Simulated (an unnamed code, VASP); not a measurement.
**One calculation of C, two programs**

Contents of INCAR:

```
  PREC = Accurate
  ENCUT = 520
  EDIFF = 1E-6
  ISMEAR = 0
  SIGMA = 0.1
  LREAL = Auto
  LASPH = True
  NELM = 80
  ALGO = Normal
  ISIF = 2
  LWAVE = False
  LCHARG = False
  LDIPOL = True
  IDIPOL = 3
  DIPOL = 0.5 0.5 0.500
  GGA = PS
  NBANDS = 61
```

File KPOINTS:

```
regular mesh
0
Gamma
  14 3 1
```

The input POSCAR:

```
C
1.0
    2.4589175856      0.0000000000      0.0000000000
    0.0000000000     11.2248623703      0.0000000000
    0.0000000000      0.0000000000     26.0187161880
C
22
Direct
    0.5000000000      0.8164175470      0.2882540378
    0.5000000000      0.1355951993      0.3058102763
    0.0000000000      0.1276281133      0.3328743489
    0.5000000000      0.8003910061      0.3423771024
    0.0000000000      0.7924239201      0.3694411750
    0.0000000000      0.1116015725      0.3869974135
    0.5000000000      0.1036344864      0.4140614861
    0.0000000000      0.7763973793      0.4235642396
    0.5000000000      0.7684302932      0.4506283122
    0.5000000000      0.0876079456      0.4681845506
    0.0000000000      0.0796408596      0.4952486233
    0.5000000000      0.7524037524      0.5047513767
    0.0000000000      0.7444366664      0.5318154494
    0.0000000000      0.0636143187      0.5493716878
    0.5000000000      0.0556472327      0.5764357604
    0.0000000000      0.7284101255      0.5859385139
    0.5000000000      0.7204430395      0.6130025865
    0.5000000000      0.0396206919      0.6305588250
    0.0000000000      0.0316536058      0.6576228976
    0.5000000000      0.7044164987      0.6671256511
    0.0000000000      0.6964494126      0.6941897237
    0.0000000000      0.0156270650      0.7117459622
```

Input for the unnamed code:

```yaml
crystal:
  lattice:
    - [2.4589175856, 0.0, 0.0]
    - [0.0, 11.2248623703, 0.0]
    - [0.0, 0.0, 26.018716188]
  atoms:
    - { symbol: C, position: [0.5, 0.816417547, 0.2882540378] }
    - { symbol: C, position: [0.5, 0.1355951993, 0.3058102763] }
    - { symbol: C, position: [0.0, 0.1276281133, 0.3328743489] }
    - { symbol: C, position: [0.5, 0.8003910061, 0.3423771024] }
    - { symbol: C, position: [0.0, 0.7924239201, 0.369441175] }
    - { symbol: C, position: [0.0, 0.1116015725, 0.3869974135] }
    - { symbol: C, position: [0.5, 0.1036344864, 0.4140614861] }
    - { symbol: C, position: [0.0, 0.7763973793, 0.4235642396] }
    - { symbol: C, position: [0.5, 0.7684302932, 0.4506283122] }
    - { symbol: C, position: [0.5, 0.0876079456, 0.4681845506] }
    - { symbol: C, position: [0.0, 0.0796408596, 0.4952486233] }
    - { symbol: C, position: [0.5, 0.7524037524, 0.5047513767] }
    - { symbol: C, position: [0.0, 0.7444366664, 0.5318154494] }
    - { symbol: C, position: [0.0, 0.0636143187, 0.5493716878] }
    - { symbol: C, position: [0.5, 0.0556472327, 0.5764357604] }
    - { symbol: C, position: [0.0, 0.7284101255, 0.5859385139] }
    - { symbol: C, position: [0.5, 0.7204430395, 0.6130025865] }
    - { symbol: C, position: [0.5, 0.0396206919, 0.630558825] }
    - { symbol: C, position: [0.0, 0.0316536058, 0.6576228976] }
    - { symbol: C, position: [0.5, 0.7044164987, 0.6671256511] }
    - { symbol: C, position: [0.0, 0.6964494126, 0.6941897237] }
    - { symbol: C, position: [0.0, 0.015627065, 0.7117459622] }
basis:
  ecutwfc: 420
kpoints:
  mp_grid: { grid: [14, 3, 1] }
hamiltonian:
  xc: pbesol
scf:
  occupations: { method: gaussian, width: 0.1 }
output:
  forces: true
  stress: true
  eigenvalues: true
  write_density: true
  write_potential: true
  elf: true
  volumetric_format: npy
efield:
  axis: 3
  dipole_correction: true
  ramp_width: 0.04
```

Alike in both runs: task single point; functional PBEsol; k mesh 14 × 3 × 1; occupations gaussian, width 0.1 eV; no spin polarisation.

```csv
,VASP,unnamed code
version,VASP 6.6.1,unnamed code
potentials or method,"VASP PAW PBE potentials, release 64 (C)","scalar-relativistic, plane waves, PAW"
plane-wave cutoff (eV),520,420
valence electrons in the cell,88,88
```

```csv
,VASP,unnamed code,unnamed code less VASP
gap on the k mesh at the Fermi level (eV),none,none,-
rms of the force components (eV/Å),0.672,0.686,+0.0136
```

VASP's potentials were made for PBE, not for PBEsol. Atom by atom the forces differ by 0.020 eV/Å (rms over components). A gap of «none» marks a metal or a gap that the smearing closes. The unnamed code's warnings: xc potential rough in thin density.

Time and hardware:

- unnamed code: 37 s of wall time on 2 threads of an Intel Xeon 6975P-C (Granite Rapids), started by `dft run input.yaml --threads 2 --pin off --max-ram 5120MiB --backend cpu --events-out ev --progress --plain --runs-dir out`.

Each time is that of a single run on a host shared with other jobs, which can slow it. A time includes anything else that the run computed. The unnamed code was a development build. These times show the scale of the cost.
